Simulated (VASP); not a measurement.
# GaAs (F-43m) in VASP: further runs

Runs on GaAs. Level: PBE. Tasks: single point.

All numbers are computed with VASP 6.6.1; they aren't measurements. Logs are shortened: lines on timing, memory, paths and dates and some standing lists are left out, and cuts for length are marked.

## (1) The cell of the first run

The structure is cubic, space group F-43m (No. 216). Conventional cell: a = 5.666 Å, b = 5.666 Å, c = 5.666 Å, α = 90.00°, β = 90.00°, γ = 90.00°. Within 3.2 Å of Ga (site symmetry -43m) lie 4 As at 2.45 Å. As (site symmetry -43m) has 4 Ga at 2.45 Å within 3.2 Å.

## (2) Single point, PBE

INCAR reads:

```
PREC = Accurate
ENCUT = 500
EDIFF = 1E-6
ISMEAR = 0
SIGMA = 0.01
LREAL = F
LASPH = T
NELM = 120
ALGO = Normal
ISIF = 2
LWAVE = F
LCHARG = T
GGA = PE
LELF = T
LVHAR = T
NBANDS = 16
GGA_COMPAT = F
```

KPOINTS reads:

```
regular mesh
0
Gamma
  4 4 4
```

POSCAR reads:

```
GaAs
1.0
    0.0000000000      2.8330831934      2.8330831934
    2.8330831934      0.0000000000      2.8330831934
    2.8330831934      2.8330831934      0.0000000000
Ga As
1 1
Direct
    0.0000000000      0.0000000000      0.0000000000
    0.2500000000      0.2500000000      0.2500000000
```

Potentials or basis: VASP PAW PBE potentials, release 64 (Ga_d, As).

Run with:

```bash
cat potpaw_PBE.64/Ga_d/POTCAR potpaw_PBE.64/As/POTCAR > POTCAR
mpirun -np 1 vasp_std > vasp.out
```

OUTCAR:

```text
PREC = Accurate
   ENCUT = 500
   EDIFF = 1E-6
   ISMEAR = 0
   LREAL = F
   LASPH = T
   NELM = 120
   ISIF = 2
   GGA = PE

 ion  position               nearest neighbor table
   1  0.000  0.000  0.000-   2 2.45   2 2.45   2 2.45   2 2.45
   2  0.250  0.250  0.250-   1 2.45   1 2.45   1 2.45   1 2.45

  LATTYP: Found a face centered cubic cell.
 ALAT       =     5.6661663868

  Lattice vectors:

 A1 = (   0.0000000000,   2.8330831934,   2.8330831934)
 A2 = (   2.8330831934,   0.0000000000,   2.8330831934)
 A3 = (   2.8330831934,   2.8330831934,   0.0000000000)

Analysis of symmetry for initial positions (statically):
=====================================================================
 Subroutine PRICEL returns:
 Original cell was already a primitive cell.

 Routine SETGRP: Setting up the symmetry group for a
 face centered cubic supercell.

 Subroutine GETGRP returns: Found 24 space group operations
 (whereof 24 operations were pure point group operations)
 out of a pool of 48 trial point group operations.

The static configuration has the point symmetry T_d .

Analysis of symmetry for dynamics (positions and initial velocities):
=====================================================================
 Subroutine PRICEL returns:
 Original cell was already a primitive cell.

 Routine SETGRP: Setting up the symmetry group for a
 face centered cubic supercell.

 Subroutine GETGRP returns: Found 24 space group operations
 (whereof 24 operations were pure point group operations)
 out of a pool of 48 trial point group operations.

The dynamic configuration has the point symmetry T_d .

 Subroutine INISYM returns: Found 24 space group operations
 (whereof 24 operations are pure point group operations),
 and found     1 'primitive' translations

----------------------------------------------------------------------------------------

                                     Primitive cell

  volume of cell :      45.4787

  direct lattice vectors                    reciprocal lattice vectors
     0.000000000  2.833083193  2.833083193    -0.176486169  0.176486169  0.176486169
     2.833083193  0.000000000  2.833083193     0.176486169 -0.176486169  0.176486169
     2.833083193  2.833083193  0.000000000     0.176486169  0.176486169 -0.176486169

  length of vectors
     4.006584675  4.006584675  4.006584675     0.305683012  0.305683012  0.305683012

  position of ions in fractional coordinates (direct lattice)
     0.000000000  0.000000000  0.000000000
     0.250000000  0.250000000  0.250000000

  ion indices of the primitive-cell ions
   primitive index   ion index
                 1           1
                 2           2

----------------------------------------------------------------------------------------

 KPOINTS: regular mesh

Automatic generation of k-mesh.
 Grid dimensions read from file:
 generate k-points for:    4    4    4

 Generating k-lattice:

  Cartesian coordinates                     Fractional coordinates (reciprocal lattice)
    -0.044121542  0.044121542  0.044121542     0.250000000  0.000000000  0.000000000
     0.044121542 -0.044121542  0.044121542     0.000000000  0.250000000  0.000000000
     0.044121542  0.044121542 -0.044121542     0.000000000  0.000000000  0.250000000

  Length of vectors
     0.076420753  0.076420753  0.076420753

  Shift w.r.t. Gamma in fractional coordinates (k-lattice)
     0.000000000  0.000000000  0.000000000

 Subroutine IBZKPT returns following result:
 ===========================================

 Found      8 irreducible k-points:

 Following reciprocal coordinates:
            Coordinates               Weight
  0.000000  0.000000  0.000000      1.000000
  0.250000  0.000000  0.000000      8.000000
  0.500000  0.000000  0.000000      4.000000
  0.250000  0.250000  0.000000      6.000000
  0.500000  0.250000  0.000000     24.000000
 -0.250000  0.250000  0.000000     12.000000
  0.500000  0.500000  0.000000      3.000000
 -0.250000  0.500000  0.250000      6.000000
   k-points           NKPTS =      8   k-points in BZ     NKDIM =      8   number of bands    NBANDS=     16
   number of dos      NEDOS =    301   number of ions     NIONS =      2
   total plane-waves  NPLWV =  27000
   dimension x,y,z NGX =    30 NGY =   30 NGZ =   30
   dimension x,y,z NGXF=    60 NGYF=   60 NGZF=   60
   ions per type =               1   1
   NGX,Y,Z   is equivalent  to a cutoff of  12.45, 12.45, 12.45 a.u.
   NGXF,Y,Z  is equivalent  to a cutoff of  24.90, 24.90, 24.90 a.u.
 SYSTEM =  unknown system
   PREC   = accura    normal or accurate (medium, high low for compatibility)
   ISTART =      0    job   : 0-new  1-cont  2-samecut
   ICHARG =      2    charge: 1-file 2-atom 10-const
   ISPIN  =      1    spin polarized calculation?
   LNONCOLLINEAR =      F non collinear calculations
   LSORBIT =      F    spin-orbit coupling
   LASPH  =      T    aspherical Exc in radial PAW
   ENCUT  =  500.0 eV  36.75 Ry    6.06 a.u.   7.30  7.30  7.30*2*pi/ulx,y,z
   NELM   =    120;   NELMIN=  2; NELMDL= -5     # of ELM steps
   EDIFF  = 0.1E-05   stopping-criterion for ELM
   LREAL  =      F    real-space projection
   EDIFFG = 0.1E-04   stopping-criterion for IOM
   NSW    =      0    number of steps for IOM
   IBRION =     -1    ionic relax: 0-MD 1-quasi-New 2-CG
   NFREE  =      0    steps in history (QN), initial steepest desc. (CG)
   ISIF   =      2    stress and relaxation
   ISYM   =      2    0-nonsym 1-usesym 2-fastsym
   POTIM  = 0.5000    time-step for ionic-motion
   TEBEG  =    0.0;   TEEND  =   0.0 temperature during run
   PSTRESS=    0.0 pullay stress
   NELECT =      18.0000    total number of electrons
   NUPDOWN=      -1.0000    fix difference up-down
   EMIN   =  10.00;   EMAX   =-10.00  energy-range for DOS
   EFERMI =   0.00;   METHOD = LEGACY
   ISMEAR =     0;   SIGMA  =   0.01  broadening in eV -4-tet -1-fermi 0-gaus
   EFERMI_NEDOS =   21; number of points for ismear=-14 and -15
   IALGO  =     38    algorithm
   IMIX   =      4    mixing-type and parameters
     AMIX     =   0.40;   BMIX     =  1.00
     AMIX_MAG =   1.60;   BMIX_MAG =  1.00
  volume/ion in A,a.u.               =      22.74       153.45
  Fermi-wavevector in a.u.,A,eV,Ry     =   1.201978  2.271408 19.657016  1.444750
  Thomas-Fermi vector in A             =   2.337772
   LORBIT       =      0    0 simple, 1 ext, 2 COOP (PROOUT), +10 PAW based schemes
   GGA     = PE    functional components
   LHFCALC =     F    Hartree Fock is set to
   AEXX    =    0.0000 exact exchange contribution
   IVDW    =     0    specifies the selected vdW correction
   LEPSILON=     F    determine dielectric tensor
   LRPA    =     F    only Hartree local field effects (RPA)
 non-spin polarized calculation
 Gauss-broadening in eV      SIGMA  =   0.01
  energy-cutoff  :      500.00
  volume of cell :       45.48
 maximum number of plane-waves:      1174
 NGX is ok and might be reduce to    30

 number of electron      17.9999990 magnetization

 Free energy of the ion-electron system (eV)
  ---------------------------------------------------
  ext. energy  EPLUGINS =         0.00000000
  ---------------------------------------------------
  free energy    TOTEN  =        -8.07956901 eV

  energy without entropy =       -8.07956901  energy(sigma->0) =       -8.07956901

 E-fermi :   3.9730     XC(G=0):  -9.5309

 val. band max:        3.9193154327   @ k =   0.0000   0.0000   0.0000
 cond. band min:       4.3782573075   @ k =   0.0000   0.0000   0.0000
 fundamental gap:      0.4589418748
 Fermi energy:         3.9730131338

 k-point     1 :       0.0000    0.0000    0.0000
  band No.  band energies     occupation
      1     -10.9331      2.00000
      2     -10.9331      2.00000
      3     -10.9331      2.00000
      4     -10.8569      2.00000
      5     -10.8569      2.00000
      6      -8.7616      2.00000
[... 8 lines left out ...]
     15      13.9959      0.00000
     16      13.9959      0.00000

 k-point     2 :       0.2500    0.0000    0.0000
  band No.  band energies     occupation
      1     -10.9733      2.00000
      2     -10.9222      2.00000
      3     -10.9222      2.00000
      4     -10.8566      2.00000
      5     -10.8566      2.00000
      6      -8.0753      2.00000
[... 8 lines left out ...]
     15      12.9090      0.00000
     16      12.9090      0.00000

 k-point     3 :       0.5000    0.0000    0.0000
  band No.  band energies     occupation
      1     -11.0080      2.00000
      2     -10.9143      2.00000
      3     -10.9143      2.00000
      4     -10.8531      2.00000
      5     -10.8531      2.00000
      6      -7.0111      2.00000
[... 8 lines left out ...]
     15      15.7325      0.00000
     16      15.7325      0.00000

 k-point     4 :       0.2500    0.2500    0.0000
  band No.  band energies     occupation
      1     -10.9931      2.00000
      2     -10.9098      2.00000
      3     -10.9098      2.00000
      4     -10.8681      2.00000
      5     -10.8507      2.00000
      6      -7.8412      2.00000
[... 8 lines left out ...]
     15      14.9949      0.00000
     16      15.2774      0.00000

 k-point     5 :       0.5000    0.2500    0.0000
  band No.  band energies     occupation
      1     -11.0194      2.00000
      2     -10.9039      2.00000
      3     -10.8988      2.00000
      4     -10.8674      2.00000
      5     -10.8500      2.00000
      6      -6.7225      2.00000
[... 8 lines left out ...]
     15      15.8821      0.00000
     16      16.4468      0.00000

 k-point     6 :      -0.2500    0.2500    0.0000
  band No.  band energies     occupation
      1     -11.0051      2.00000
      2     -10.9106      2.00000
      3     -10.9086      2.00000
      4     -10.8587      2.00000
      5     -10.8565      2.00000
      6      -7.1343      2.00000
[... 8 lines left out ...]
     15      14.2166      0.00000
     16      16.5518      0.00000

 k-point     7 :       0.5000    0.5000    0.0000
  band No.  band energies     occupation
      1     -11.0390      2.00000
      2     -10.8854      2.00000
      3     -10.8854      2.00000
      4     -10.8816      2.00000
      5     -10.8444      2.00000
      6      -6.2728      2.00000
[... 8 lines left out ...]
     15      17.1919      0.00000
     16      17.2233      0.00000

 k-point     8 :      -0.2500    0.5000    0.2500
  band No.  band energies     occupation
      1     -11.0262      2.00000
      2     -10.9031      2.00000
      3     -10.8900      2.00000
      4     -10.8673      2.00000
      5     -10.8529      2.00000
      6      -6.2160      2.00000
[... 8 lines left out ...]
     15      16.0550      0.00000
     16      17.1813      0.00000

------------------------ aborting loop because EDIFF is reached ----------------------------------------

  FORCE on cell =-STRESS in cart. coord.  units (eV):
  Direction    XX          YY          ZZ          XY          YZ          ZX
  --------------------------------------------------------------------------------------
  -------------------------------------------------------------------------------------
  Total        0.9065424      0.9065424      0.9065424      0.0000000      0.0000000      0.0000000
  in kB       31.9367499     31.9367499     31.9367499      0.0000000      0.0000000      0.0000000
  external PRESSURE =      31.9367499 kB  Pullay stress =       0.0000000 kB

 VOLUME and BASIS-vectors are now :
 -----------------------------------------------------------------------------
  energy-cutoff  :      500.00
  volume of cell :       45.48
      direct lattice vectors                 reciprocal lattice vectors
     0.000000000  2.833083193  2.833083193    -0.176486169  0.176486169  0.176486169
     2.833083193  0.000000000  2.833083193     0.176486169 -0.176486169  0.176486169
     2.833083193  2.833083193  0.000000000     0.176486169  0.176486169 -0.176486169

 POSITION                                       TOTAL-FORCE (eV/Angst)
 -----------------------------------------------------------------------------------
      0.00000      0.00000      0.00000        -0.000000     -0.000000      0.000000
      1.41654      1.41654      1.41654         0.000000      0.000000     -0.000000
 -----------------------------------------------------------------------------------
    total drift:                               -0.000000     -0.000000      0.000000

  FREE ENERGIE OF THE ION-ELECTRON SYSTEM (eV)
  ---------------------------------------------------
  free  energy   TOTEN  =        -8.0795690143 eV

  energy  without entropy=       -8.0795690143  energy(sigma->0) =       -8.07956901
```

Wall time 16 s (1 thread of Intel Xeon 8481C, shared host); peak memory 0.16 GiB.

What came out:

```
Free energy            : -8.0796 eV
Pressure               : 3.2 GPa
Band gap on the k mesh : 0.46 eV
```

Caveat: the k points lie up to 0.48 Å⁻¹ apart; semilocal functionals underestimate gaps, and a narrow one can read as zero.

(Part 1 of 2 ends here.)
